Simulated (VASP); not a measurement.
## HfN: single point with r2SCAN

Crystal: HfN.

```xyz
2
Lattice="2.8250 0.0000 0.0000 0.0000 2.8250 0.0000 0.0000 0.0000 2.8250" Properties=species:S:1:pos:R:3 pbc="T T T"
Hf    1.4125    1.4125    1.4125
N     0.0000    0.0000    0.0000
```

```yaml
Program: VASP 6.6.1
Task: single point
Functional: r2SCAN
Potentials_or_basis: VASP PAW PBE potentials, release 64 (Hf_pv, N)
Cutoff: 660 eV
k_mesh: 9 × 9 × 9
Occupations: fermi-dirac, width 0.05 eV
Spin: non-collinear spin, zero start, spin-orbit coupling
Starting_moments: "[[0.0, 0.0, 0.0], [0.0, 0.0, 0.0]] μB"
```

```json
{"Pressure": "-7.9 GPa", "Net moment": "0.00 μB per cell", "Valence electrons inside the program's atomic spheres": "Hf 8.59; N 3.69"}
```

Moments on the atoms (μB; x, y, z):
```
Hf  0.00 0.00 0.00
N   0.00 0.00 0.00
```

Run time: 4.6 min on 1 thread of Intel Xeon 8481C, with other jobs on the host, peak memory 0.24 GiB.

Caveat: the cell stands under tension; the PAW data sets were made with another functional, which shifts forces and pressure a little.
